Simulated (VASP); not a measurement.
# LiCmS2 (R-3m) in VASP: notebook

LiCmS2 is run at these levels: PBE+U; tasks: single point.

Everything below comes from runs of VASP 6.6.1. Logs are shortened: lines on timing, memory, paths and dates and some standing lists are left out, and cuts for length are marked.

### 1 The cell of the first run

It takes space group R-3m (No. 166, trigonal). The conventional cell has a = 4.053 Å, b = 4.053 Å, c = 22.072 Å, α = 90.00°, β = 90.00°, γ = 120.00°. Within 4.4 Å of Li (site symmetry -3m) lie 6 S at 3.22 Å and 6 Li at 4.05 Å and 6 Cm at 4.36 Å. Within 3.6 Å of Cm (site symmetry -3m) lie 6 S at 2.76 Å. Within 3.6 Å of S (site symmetry 3m) lie 3 Cm at 2.76 Å and 3 Li at 3.22 Å.

### 2 Single point, PBE+U, collinear spin

The input, INCAR:

```
ALGO = Normal
EDIFF = 1E-6
ENCUT = 520
GGA = PE
ISIF = 2
ISMEAR = 0
ISPIN = 2
LASPH = T
LCHARG = T
LDAU = T
LDAUJ = 0 0 0
LDAUL = -1 3 -1
LDAUPRINT = 1
LDAUTYPE = 2
LDAUU = 0 4 0
LELF = T
LMAXMIX = 6
LORBIT = 11
LREAL = F
LVHAR = T
LWAVE = F
MAGMOM = 0 7 0 0
NBANDS = 28
NELM = 150
PREC = Accurate
SIGMA = 0.05
```

The input, KPOINTS:

```
k-points
0
Gamma
  6 6 6
```

The input, POSCAR:

```
LiCmS2
1.0
    2.0265585345      1.1700341154      7.3571808106
   -2.0265585345      1.1700341154      7.3571808106
    0.0000000000     -2.3400682309      7.3571808106
Li Cm S
1 1 2
Direct
    0.5000000000      0.5000000000      0.5000000000
    0.0000000000      0.0000000000      0.0000000000
    0.2667000000      0.2667000000      0.2667000000
    0.7333000000      0.7333000000      0.7333000000
```

Potentials or basis: VASP PAW PBE potentials, release 64 (Li_sv, Cm, S).

Run with:

```sh
$ cat potpaw_PBE.64/Li_sv/POTCAR potpaw_PBE.64/Cm/POTCAR potpaw_PBE.64/S/POTCAR > POTCAR
$ mpirun -np 1 vasp_std > vasp.out
```

OUTCAR:

```text
EDIFF = 1E-6
   ENCUT = 520
   GGA = PE
   ISIF = 2
   ISMEAR = 0
   ISPIN = 2
   LASPH = T
   LORBIT = 11
   LREAL = F
   NELM = 150
   PREC = Accurate

 ion  position               nearest neighbor table
   1  0.500  0.500  0.500-
   2  0.000  0.000  0.000-   4 2.76   4 2.76   3 2.76   3 2.76   4 2.76   3 2.76
   3  0.267  0.267  0.267-   2 2.76   2 2.76   2 2.76
   4  0.733  0.733  0.733-   2 2.76   2 2.76   2 2.76

  LATTYP: Found a trigonal (rhomboedric) cell.
 ALAT       =     7.7203645513
 COS(alpha) =     0.8621925539

  Lattice vectors:

 A1 = (   2.0265585345,   1.1700341154,   7.3571808106)
 A2 = (  -2.0265585345,   1.1700341154,   7.3571808106)
 A3 = (   0.0000000000,  -2.3400682309,   7.3571808106)

Analysis of symmetry for initial positions (statically):
=====================================================================
 Subroutine PRICEL returns:
 Original cell was already a primitive cell.

 Routine SETGRP: Setting up the symmetry group for a
 trigonal (rhombohedral) supercell.

 Subroutine GETGRP returns: Found 12 space group operations
 (whereof 12 operations were pure point group operations)
 out of a pool of 12 trial point group operations.

The static configuration has the point symmetry D_3d.

Analysis of symmetry for dynamics (positions and initial velocities):
=====================================================================
 Subroutine PRICEL returns:
 Original cell was already a primitive cell.

 Routine SETGRP: Setting up the symmetry group for a
 trigonal (rhombohedral) supercell.

 Subroutine GETGRP returns: Found 12 space group operations
 (whereof 12 operations were pure point group operations)
 out of a pool of 12 trial point group operations.

The dynamic configuration has the point symmetry D_3d.

Analysis of structural, dynamic, and magnetic symmetry:
=====================================================================
 Subroutine PRICEL returns:
 Original cell was already a primitive cell.

 Routine SETGRP: Setting up the symmetry group for a
 trigonal (rhombohedral) supercell.

 Subroutine GETGRP returns: Found 12 space group operations
 (whereof 12 operations were pure point group operations)
 out of a pool of 12 trial point group operations.

The overall configuration has the point symmetry D_3d.

 Subroutine INISYM returns: Found 12 space group operations
 (whereof 12 operations are pure point group operations),
 and found     1 'primitive' translations

----------------------------------------------------------------------------------------

                                     Primitive cell

  volume of cell :     104.6695

  direct lattice vectors                    reciprocal lattice vectors
     2.026558534  1.170034115  7.357180811     0.246723690  0.142445989  0.045307210
    -2.026558534  1.170034115  7.357180811    -0.246723690  0.142445989  0.045307210
     0.000000000 -2.340068231  7.357180811     0.000000000 -0.284891978  0.045307210

[... 122 lines left out ...]
 spin polarized calculation
 Gauss-broadening in eV      SIGMA  =   0.05
  energy-cutoff  :      520.00
  volume of cell :      104.67
 maximum number of plane-waves:      2841
 NGX is ok and might be reduce to    60
   NGX = 29   NGY = 29   NGZ = 29

atom =   2  type =  2  l = 3

 onsite density matrix

spin component  1

  0.9946  0.0000  0.0000 -0.0046 -0.0000 -0.0000  0.0000
  0.0000  0.9943  0.0000 -0.0000  0.0005  0.0000  0.0000
  0.0000  0.0000  0.9917 -0.0000 -0.0000  0.0005  0.0000
 -0.0046 -0.0000 -0.0000  0.9933  0.0000  0.0000  0.0000
 -0.0000  0.0005 -0.0000  0.0000  0.9917 -0.0000  0.0000
 -0.0000  0.0000  0.0005  0.0000 -0.0000  0.9943 -0.0000
  0.0000  0.0000  0.0000  0.0000  0.0000 -0.0000  0.9911

spin component  2

  0.0202 -0.0000  0.0000 -0.0166 -0.0000 -0.0000  0.0000
 -0.0000  0.0226 -0.0000 -0.0000  0.0053 -0.0000  0.0000
  0.0000 -0.0000  0.0091 -0.0000 -0.0000  0.0053  0.0000
 -0.0166 -0.0000 -0.0000  0.0142  0.0000  0.0000 -0.0000
 -0.0000  0.0053 -0.0000  0.0000  0.0091 -0.0000  0.0000
 -0.0000 -0.0000  0.0053  0.0000 -0.0000  0.0226 -0.0000
  0.0000  0.0000  0.0000 -0.0000  0.0000 -0.0000  0.0094

 occupancies and eigenvectors

  o =  0.0003  v =  0.0000  0.0000  0.0000  0.0000  0.0000  0.0000  0.0000  0.6409  0.0000 -0.0000  0.7676  0.0000 -0.0000 -0.0000      0.0000  0.0000  0.0000  0.0000  0.0000  0.0000  0.0000  0.0000  0.0000  0.0000  0.0000  0.0000  0.0000  0.0000
  o =  0.0073  v =  0.0000  0.0000  0.0000  0.0000  0.0000  0.0000  0.0000 -0.0000  0.3257  0.0000  0.0000 -0.9455 -0.0000  0.0000      0.0000  0.0000  0.0000  0.0000  0.0000  0.0000  0.0000  0.0000  0.0000  0.0000  0.0000  0.0000  0.0000  0.0000
  o =  0.0073  v =  0.0000  0.0000  0.0000  0.0000  0.0000  0.0000  0.0000 -0.0000 -0.0000  0.9455  0.0000  0.0000 -0.3257 -0.0000      0.0000  0.0000  0.0000  0.0000  0.0000  0.0000  0.0000  0.0000  0.0000  0.0000  0.0000  0.0000  0.0000  0.0000
  o =  0.0094  v =  0.0000  0.0000  0.0000  0.0000  0.0000  0.0000  0.0000 -0.0000 -0.0000  0.0000 -0.0000  0.0000 -0.0000  1.0000      0.0000  0.0000  0.0000  0.0000  0.0000  0.0000  0.0000  0.0000  0.0000  0.0000  0.0000  0.0000  0.0000  0.0000
  o =  0.0244  v =  0.0000  0.0000  0.0000  0.0000  0.0000  0.0000  0.0000 -0.0000 -0.9455 -0.0000  0.0000 -0.3257 -0.0000 -0.0000      0.0000  0.0000  0.0000  0.0000  0.0000  0.0000  0.0000  0.0000  0.0000  0.0000  0.0000  0.0000  0.0000  0.0000
  o =  0.0244  v =  0.0000  0.0000  0.0000  0.0000  0.0000  0.0000  0.0000  0.0000 -0.0000  0.3257 -0.0000 -0.0000  0.9455 -0.0000      0.0000  0.0000  0.0000  0.0000  0.0000  0.0000  0.0000  0.0000  0.0000  0.0000  0.0000  0.0000  0.0000  0.0000
  o =  0.0341  v =  0.0000  0.0000  0.0000  0.0000  0.0000  0.0000  0.0000 -0.7676 -0.0000 -0.0000  0.6409  0.0000  0.0000 -0.0000      0.0000  0.0000  0.0000  0.0000  0.0000  0.0000  0.0000  0.0000  0.0000  0.0000  0.0000  0.0000  0.0000  0.0000
  o =  0.9894  v = -0.6549 -0.0000  0.0000 -0.7557  0.0000  0.0000  0.0000  0.0000  0.0000  0.0000  0.0000  0.0000  0.0000  0.0000      0.0000  0.0000  0.0000  0.0000  0.0000  0.0000  0.0000  0.0000  0.0000  0.0000  0.0000  0.0000  0.0000  0.0000
  o =  0.9911  v =  0.0000  0.0000 -0.0000  0.0000 -0.0000  0.0000  1.0000  0.0000  0.0000  0.0000  0.0000  0.0000  0.0000  0.0000      0.0000  0.0000  0.0000  0.0000  0.0000  0.0000  0.0000  0.0000  0.0000  0.0000  0.0000  0.0000  0.0000  0.0000
  o =  0.9916  v = -0.0000 -0.1666  0.0000  0.0000  0.9860 -0.0000  0.0000  0.0000  0.0000  0.0000  0.0000  0.0000  0.0000  0.0000      0.0000  0.0000  0.0000  0.0000  0.0000  0.0000  0.0000  0.0000  0.0000  0.0000  0.0000  0.0000  0.0000  0.0000
  o =  0.9916  v = -0.0000  0.0000  0.9860  0.0000 -0.0000 -0.1666 -0.0000  0.0000  0.0000  0.0000  0.0000  0.0000  0.0000  0.0000      0.0000  0.0000  0.0000  0.0000  0.0000  0.0000  0.0000  0.0000  0.0000  0.0000  0.0000  0.0000  0.0000  0.0000
  o =  0.9944  v =  0.0000 -0.9860  0.0000 -0.0000 -0.1666  0.0000 -0.0000  0.0000  0.0000  0.0000  0.0000  0.0000  0.0000  0.0000      0.0000  0.0000  0.0000  0.0000  0.0000  0.0000  0.0000  0.0000  0.0000  0.0000  0.0000  0.0000  0.0000  0.0000
  o =  0.9944  v =  0.0000  0.0000  0.1666 -0.0000  0.0000  0.9860  0.0000  0.0000  0.0000  0.0000  0.0000  0.0000  0.0000  0.0000      0.0000  0.0000  0.0000  0.0000  0.0000  0.0000  0.0000  0.0000  0.0000  0.0000  0.0000  0.0000  0.0000  0.0000
  o =  0.9986  v = -0.7557 -0.0000 -0.0000  0.6549 -0.0000  0.0000 -0.0000  0.0000  0.0000  0.0000  0.0000  0.0000  0.0000  0.0000      0.0000  0.0000  0.0000  0.0000  0.0000  0.0000  0.0000  0.0000  0.0000  0.0000  0.0000  0.0000  0.0000  0.0000

 number of electron      33.0000000 magnetization       7.0000354

 Free energy of the ion-electron system (eV)
  ---------------------------------------------------
  ext. energy  EPLUGINS =         0.00000000
  ---------------------------------------------------
  free energy    TOTEN  =       -33.62286654 eV

  energy without entropy =      -33.62286654  energy(sigma->0) =      -33.62286654

 E-fermi :   3.7937     XC(G=0):  -8.5400

 val. band max:        3.5217881906   @ k =   0.0000   0.0000   0.0000
 cond. band min:       5.3955120141   @ k =   0.5000   0.5000   0.0000
 fundamental gap:      1.8737238236
 Fermi energy:         3.7937309650

 spin component 1

 k-point     1 :       0.0000    0.0000    0.0000
  band No.  band energies     occupation
      1     -47.4885      1.00000
      2     -43.7034      1.00000
      3     -17.4611      1.00000
      4     -17.2158      1.00000
      5     -17.2158      1.00000
      6      -8.4753      1.00000
[... 1481 lines left out ...]
     27      10.4479      0.00000
     28      12.1247      0.00000

 [... further k-points ...]
[... 5 lines left out ...]
  --------------------------------------------------------------------------------------
  -------------------------------------------------------------------------------------
  Total        0.9565156      0.9565156     -2.0818489      0.0000000      0.0000000      0.0000000
  in kB       14.6413893     14.6413893    -31.8668710      0.0000000      0.0000000      0.0000000
  external PRESSURE =      -0.8613641 kB  Pullay stress =       0.0000000 kB

 VOLUME and BASIS-vectors are now :
 -----------------------------------------------------------------------------
  energy-cutoff  :      520.00
  volume of cell :      104.67
      direct lattice vectors                 reciprocal lattice vectors
     2.026558534  1.170034115  7.357180811     0.246723690  0.142445989  0.045307210
    -2.026558534  1.170034115  7.357180811    -0.246723690  0.142445989  0.045307210
     0.000000000 -2.340068231  7.357180811     0.000000000 -0.284891978  0.045307210

 POSITION                                       TOTAL-FORCE (eV/Angst)
 -----------------------------------------------------------------------------------
      0.00000     -0.00000     11.03577         0.000000     -0.000000      0.000000
      0.00000      0.00000      0.00000         0.000000      0.000000      0.000000
      0.00000     -0.00000      5.88648         0.000000      0.000000     -1.255241
      0.00000     -0.00000     16.18506         0.000000     -0.000000      1.255241
 -----------------------------------------------------------------------------------
    total drift:                                0.000000      0.000000      0.000000

  FREE ENERGIE OF THE ION-ELECTRON SYSTEM (eV)
  ---------------------------------------------------
  free  energy   TOTEN  =       -33.6228665442 eV

  energy  without entropy=      -33.6228665442  energy(sigma->0) =      -33.62286654

 total charge

# of ion       s       p       d       f       tot
--------------------------------------------------
    1        1.993   0.014   0.000   0.000   2.007
    2        2.157   6.298   0.690   7.038  16.184
    3        1.324   2.443   0.000   0.000   3.767
    4        1.324   2.443   0.000   0.000   3.767
--------------------------------------------------
tot          6.798  11.198   0.690   7.038  25.725

 magnetization (x)

# of ion       s       p       d       f       tot
--------------------------------------------------
    1        0.000  -0.000   0.000   0.000  -0.000
    2        0.023  -0.095   0.101   6.830   6.859
    3       -0.003  -0.034   0.000   0.000  -0.037
    4       -0.003  -0.034   0.000   0.000  -0.037
--------------------------------------------------
tot          0.016  -0.163   0.101   6.830   6.785
```

It took 20 min on 1 thread of Intel Xeon Platinum 8488C (Sapphire Rapids), shared host; peak memory 0.75 GiB.

What came out:

- Free energy: -33.6229 eV
- Largest force: 1.255 eV/Å
- Band gap on the k mesh: 1.87 eV (least direct gap 2.22 eV)
- Net moment: 7.00 μB per cell
- Site moments: Li -0.00; Cm +6.86; S -0.04 μB
- Valence electrons inside the program's atomic spheres: Li 2.01; Cm 16.18; S 3.77

Forces on the atoms (eV/Å):
```
Li   0.000  0.000  0.000
Cm   0.000  0.000  0.000
S    0.000  0.000 -1.255
S    0.000  0.000  1.255
```

Levels at points of the mesh, in eV from the valence-band top:
Spin up:
```tsv
k point	band 16	band 17	band 18	band 19	band 20	band 21	band 22	band 23	band 24	band 25
(0.00, 0.00, 0.00)	-2.36	-2.36	-0.50	0.00	0.00	2.22	3.04	3.04	3.41	5.04
(0.50, 0.00, 0.00)	-2.30	-2.14	-2.07	-1.06	-0.66	2.15	4.11	4.82	5.08	5.19
(0.50, 0.50, 0.00)	-2.28	-2.09	-1.92	-0.97	-0.73	1.87	3.81	3.88	5.26	5.28
(0.50, 0.50, 0.50)	-2.36	-2.36	-1.30	-0.01	-0.01	3.05	3.05	3.08	3.89	4.83
```
Spin down:
```
           k point  band 10  band 11  band 12  band 13  band 14  band 15  band 16  band 17
(0.00, 0.00, 0.00)    -2.13    -1.30    -0.71    -0.71     2.36     3.72     4.04     4.04
(0.50, 0.00, 0.00)    -2.01    -1.95    -1.37    -1.01     2.90     3.71     3.72     3.82
(0.50, 0.50, 0.00)    -1.90    -1.77    -1.40    -1.08     2.54     3.29     3.81     3.82
(0.50, 0.50, 0.50)    -2.13    -2.05    -0.72    -0.72     3.30     3.67     3.90     4.05
```

Eigenvalues of the final occupation matrices:
```
    site  spin  trace                         eigenvalues
site 2 f     1   6.95  0.99 0.99 0.99 0.99 0.99 0.99 1.00
site 2 f     2   0.11  0.00 0.01 0.01 0.01 0.02 0.02 0.03
```

Caveat: the cutoff is under 1.25 times the usual one of these potentials, so pressure, stress and relaxed cells hold a basis-set (Pulay) error; the magnetic or orbital state may not be the lowest; spin-orbit coupling is left out, which moves the levels of the heavy elements; forces of over 1 eV/Å act on the atoms, so gaps and moduli don't describe the material at rest. A k mesh can miss the band edges.

### 3 Single point, PBE+U, collinear spin

This run uses another cell than the first one, of 21.66 Å³/atom.

The input, INCAR:

```
PREC     = Accurate       # precision mode
ENCUT    = 520            # plane-wave cutoff, eV
EDIFF    = 1E-7           # SCF threshold, eV
ISMEAR   = 0              # smearing method
SIGMA    = 0.05           # smearing width, eV
LREAL    = F              # projectors in reciprocal space
LASPH    = T              # aspherical terms in the spheres
NELM     = 150            # most SCF steps
ALGO     = Normal         # electronic algorithm
ISIF     = 2              # what is computed and relaxed
LWAVE    = F              # write WAVECAR
LCHARG   = F              # write CHGCAR
ISPIN    = 2              # spin polarisation
MAGMOM   = 0 7.41 0 0     # initial moments
LORBIT   = 11             # projections on sites
LMAXMIX  = 6              # l up to which the mixer works
LDAU     = T              # DFT+U
LDAUTYPE = 2            
LDAUL    = -1 3 -1        # shell
LDAUU    = 0 4 0          # U, eV
LDAUJ    = 0 0 0        
LDAUPRINT= 1            
GGA      = PE             # functional
NBANDS   = 28             # bands
```

The input, KPOINTS:

```
regular mesh
0
Gamma
  8 8 8
```

The input, POSCAR:

```
LiCmS2
1.0
    2.0048536670      1.1575028043      6.2221933461
   -2.0048536670      1.1575028043      6.2221933461
    0.0000000000     -2.3150056087      6.2221933461
Li Cm S
1 1 2
Direct
    0.5000000000      0.5000000000      0.5000000000
    0.0000000000      0.0000000000      0.0000000000
    0.2482845106      0.2482845106      0.2482845106
    0.7517154894      0.7517154894      0.7517154894
```

Potentials or basis: VASP PAW PBE potentials, release 64 (Li_sv, Cm, S).

Run with:

```sh
$ cat potpaw_PBE.64/Li_sv/POTCAR potpaw_PBE.64/Cm/POTCAR potpaw_PBE.64/S/POTCAR > POTCAR
$ mpirun -np 1 vasp_std > vasp.out
```

Wall time 14 min (1 thread of Intel Xeon Platinum 8259CL at 2.50GHz (Skylake/Cascade Lake), shared host); peak memory 0.63 GiB.

Results (log left out):

- Free energy: -34.3213 eV
- Largest force: 0.005 eV/Å
- Band gap on the k mesh: 1.26 eV (least direct gap 2.21 eV)
- Net moment: 7.00 μB per cell
- Site moments: Li -0.00; Cm +6.87; S -0.04 μB
- Valence electrons inside the program's atomic spheres: Li 2.03; Cm 16.13; S 3.77

Forces on the atoms (eV/Å):
```
Li   0.000  0.000  0.000
Cm   0.000  0.000  0.000
S    0.000  0.000  0.005
S    0.000  0.000 -0.005
```

Levels at points of the mesh, in eV from the valence-band top:
Spin up:
| k point | band 16 | band 17 | band 18 | band 19 | band 20 | band 21 | band 22 | band 23 | band 24 | band 25 |
| --- | --- | --- | --- | --- | --- | --- | --- | --- | --- | --- |
| (0.00, 0.00, 0.00) | -2.31 | -2.31 | -0.23 | -0.23 | 0.00 | 2.80 | 2.80 | 3.15 | 3.52 | 4.49 |
| (0.50, 0.00, 0.00) | -2.84 | -2.44 | -2.40 | -1.19 | -0.71 | 1.94 | 4.96 | 5.10 | 5.67 | 5.87 |
| (0.50, 0.50, 0.00) | -2.83 | -2.09 | -1.74 | -1.21 | -0.94 | 1.27 | 4.51 | 4.83 | 5.26 | 5.32 |
| (0.50, 0.50, 0.50) | -2.22 | -2.22 | -1.54 | -0.38 | -0.38 | 2.56 | 2.86 | 2.86 | 5.03 | 5.03 |
Spin down:
```csv
k point,band 9,band 10,band 11,band 12,band 13,band 14,band 15,band 16,band 17,band 18
"(0.00, 0.00, 0.00)",-2.11,-2.11,-0.87,-0.87,-0.71,3.34,3.57,3.77,3.77,3.79
"(0.50, 0.00, 0.00)",-2.70,-2.54,-2.29,-1.23,-1.05,2.72,3.48,3.58,3.65,3.73
"(0.50, 0.50, 0.00)",-2.68,-1.90,-1.58,-1.54,-1.37,1.97,3.30,3.55,3.68,3.82
"(0.50, 0.50, 0.50)",-2.32,-2.01,-2.01,-1.00,-1.00,3.26,3.34,3.76,3.76,3.87
```

Eigenvalues of the final occupation matrices:
| site | spin | trace | eigenvalues |
| --- | --- | --- | --- |
| site 2 f | 1 | 6.95 | 0.99 0.99 0.99 0.99 0.99 0.99 1.00 |
| site 2 f | 2 | 0.10 | 0.00 0.01 0.01 0.01 0.02 0.02 0.03 |

Caveat: the cutoff is under 1.25 times the usual one of these potentials, so pressure, stress and relaxed cells hold a basis-set (Pulay) error; the magnetic or orbital state may not be the lowest; spin-orbit coupling is left out, which moves the levels of the heavy elements.
